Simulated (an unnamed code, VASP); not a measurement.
Two plane-wave programs on FePb2O4

```
Fe Pb O
1.0
     0.00000    4.70500    4.70500
     4.70500    0.00000    4.70500
     4.70500    4.70500    0.00000
Fe Pb O
2 4 8
Direct
  0.50000 0.50000 0.50000
  0.75000 0.75000 0.75000
  0.12500 0.12500 0.62500
  0.12500 0.12500 0.12500
  0.12500 0.62500 0.12500
  0.62500 0.12500 0.12500
  0.89900 0.36700 0.36700
  0.36700 0.36700 0.89900
  0.36700 0.89900 0.36700
  0.36700 0.36700 0.36700
  0.88300 0.88300 0.35100
  0.88300 0.35100 0.88300
  0.35100 0.88300 0.88300
  0.88300 0.88300 0.88300
```

Alike in both runs: task relaxation of cell and atoms; functional PBE; k mesh 2 × 2 × 2; occupations gaussian, width 0.15 eV; collinear spin.

|  | VASP | unnamed code |
| --- | --- | --- |
| version | VASP 6.6.1 | unnamed code |
| potentials or method | VASP PAW PBE potentials, release 64 (Fe, Pb_d, O) | scalar-relativistic, plane waves, PAW |
| plane-wave cutoff (eV) | 600 | 420 |
| valence electrons in the cell | 120 | 136 |

VASP gave:

```
gap on the k mesh at the Fermi level, each at its own relaxed structure (eV)  : none
net moment per atom (μB)                                                      : 0.49
size of the moment on the site where the two differ most (μB)                 : 2.86
relaxed volume (Å³/atom)                                                      : 15.76
relaxed length of the cell vector where the two differ most in proportion (Å) : 6.782
```

**Question.** Which values does the unnamed code return?

**Answer.** gap on the k mesh at the Fermi level, each at its own relaxed structure (eV): none; net moment per atom (μB): 0.54; size of the moment on the site where the two differ most (μB): 2.89; relaxed volume (Å³/atom): 15.63; relaxed length of the cell vector where the two differ most in proportion (Å): 6.764.

Site moments also hang on the region over which each program counts them. A gap of «none» marks a metal or a gap that the smearing closes. VASP's potentials hold 120 valence electrons a cell and the unnamed code's 136, so a difference there can come from the potentials and not from the codes.

The k mesh is coarse, so the values compare programs but aren't converged. Neither program's run includes spin-orbit coupling.

Time and hardware:

- unnamed code: 50 s of wall time on 1 thread of an Intel Xeon Platinum 8259CL (Skylake/Cascade Lake), started by `dft run input.yaml --threads 1 --pin off --max-ram 2560MiB --backend cpu --events-out ev --progress --plain --runs-dir out`.

Each time is that of a single run on a shared host, so it is rough. The unnamed code's time covers its whole relaxation, of 5 steps. The unnamed code was a development build. These times show the scale of the cost.
